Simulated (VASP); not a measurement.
Here is a VASP 6.6.1 calculation.

The input INCAR:

```
SYSTEM = Si9AgH
  PREC = Accurate
  ENCUT = 400
  EDIFF = 1E-6
  ISMEAR = 0
  SIGMA = 0.03
  LREAL = Auto
  LASPH = .TRUE.
  NELM = 120
  ALGO = Normal
  ISIF = 2
  LWAVE = .FALSE.
  LCHARG = .TRUE.
  LDIPOL = .TRUE.
  IDIPOL = 3
  DIPOL = 0.5 0.5 0.500
  GGA = CA
  LELF = .TRUE.
  LVHAR = .TRUE.
  LVACPOTAV = .TRUE.
  NBANDS = 94
  GGA_COMPAT = .FALSE.
  NELMDL = -8
```

The input KPOINTS:

```
regular mesh
0
G
  5 5 1
  0 0 0
```

File POSCAR:

```
Si9AgH
1.0
    6.6161942676     -0.0000000029      0.0000000000
   -3.3080971313      5.7297923135      0.0000000000
    0.0000000000      0.0000000000     27.7256155600
Si Ag H
27 3 3
Direct
    0.0000000000      0.1142125708      0.7362357606
    0.7808792374      0.3333333333      0.7362357606
    0.2191207626      0.5524540959      0.7362357606
    0.0000000000      0.0157816333      0.6541344435
    0.6824482999      0.3333333333      0.6541344435
    0.3175517001      0.6508850334      0.6541344435
    0.0000000000      0.3333333333      0.6180920775
    0.6666666667      0.6666666667      0.6297212730
    0.3333333333      0.0000000000      0.6297212730
    0.0000000000      0.3333333333      0.5359532313
    0.6666666667      0.6666666667      0.5441464811
    0.3333333333      0.0000000000      0.5441464811
    0.3388713754      0.3333333333      0.5133703075
    0.0000000000      0.6722047087      0.5133703075
    0.6611286246     -0.0055380421      0.5133703075
    0.3363699057      0.3333333333      0.4290618808
    0.0000000000      0.6697032391      0.4290618808
    0.6636300943     -0.0030365724      0.4290618808
    0.0000000000      0.0016676215      0.4008014205
    0.6683342882      0.3333333333      0.4008014205
    0.3316657118      0.6649990452      0.4008014205
    0.0000000000      0.0000000017      0.3166647800
    0.6666666683      0.3333333333      0.3166647800
    0.3333333317      0.6666666650      0.3166647800
    0.0000000000      0.3333333333      0.2885418400
    0.6666666667      0.6666666667      0.2885418400
    0.3333333333      0.0000000000      0.2885418400
    0.0000000000      0.7579357678      0.7595370259
    0.4246024344      0.3333333333      0.7595370259
    0.5753975656      0.9087308989      0.7595370259
    0.0000000000      0.3333333333      0.2344402400
    0.6666666667      0.6666666667      0.2344402400
    0.3333333333      0.0000000000      0.2344402400
```

Potentials or basis: VASP PAW LDA potentials, release 64 (Si, Ag, H).

Launch:

```bash
$ cat potpaw_LDA.64/Si/POTCAR potpaw_LDA.64/Ag/POTCAR potpaw_LDA.64/H/POTCAR > POTCAR
$ mpirun -np 1 vasp_std > vasp.out
```

(1) Estimate the largest force.

(2) What does it give for the band gap on the k mesh?

Results:

(1) 0.279 eV/Å.

(2) zero (filled and empty bands touch).

Time and hardware: the LDA single point behind this (33 atoms in its input) took 24 min (wall time) on one MPI rank of AMD EPYC 7R43 (Zen 3). The host was shared with other jobs, which can slow a run.
